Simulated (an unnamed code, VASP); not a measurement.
## Al3SiNO in VASP and in the unnamed code

```xyz
6
Lattice="4.8714 0.0000 0.0000 0.0000 3.9444 0.0000 -2.3658 0.0000 4.3502" Properties=species:S:1:pos:R:3 pbc="T T T"
Al   -1.1639    0.0000    3.6424
Al    3.6695    0.0000    0.7078
Al    2.4357    1.9722    0.0000
Si    0.0000    1.9722    0.0000
N    -1.1829    1.9722    2.1751
O     1.2528    0.0000    2.1751
```

Change from the starting cell: species swapped into the LaAlCuNi3 type (P2/m, No. 10).

Alike in both runs: task relaxation of cell and atoms; functional PBE; k mesh 4 × 4 × 4; occupations gaussian, width 0.1 eV; no spin polarisation.

|  | VASP | unnamed code |
| --- | --- | --- |
| version | VASP 6.6.1 | unnamed code |
| potentials or method | VASP PAW PBE potentials, release 64 (Al, Si, N, O) | scalar-relativistic, plane waves, PAW |
| plane-wave cutoff (eV) | 600 | 420 |
| valence electrons in the cell | 24 | 24 |

|  | VASP | unnamed code | unnamed code less VASP |
| --- | --- | --- | --- |
| gap on the k mesh at the Fermi level, each at its own relaxed structure (eV) | none | none | - |
| relaxed volume (Å³/atom) | 14.55 | 14.51 | -0.043 |
| relaxed length of the cell vector where the two differ most in proportion (Å) | 4.820 | 4.770 | -0.0504 |

A gap of «none» marks a metal or a gap that the smearing closes.

The k mesh is coarse, so the values compare programs but aren't converged.

Run times:

|  | VASP | unnamed code |
| --- | --- | --- |
| wall time | not given | 67 s |
| run on | 1 core | 1 thread |
| processor | Intel Xeon 6975P-C (Granite Rapids) | Arm Neoverse V2 |
| launch command | `mpirun -np 1 vasp_std > vasp.out` | `dft run input.yaml --threads 1 --pin off --max-ram 2560MiB --backend cpu --events-out ev --progress --plain --runs-dir out` |

Each run was timed once on a shared host, so it is rough. The unnamed code's time covers its whole relaxation, of 22 steps. The unnamed code was a development build. These times show the scale of the cost.
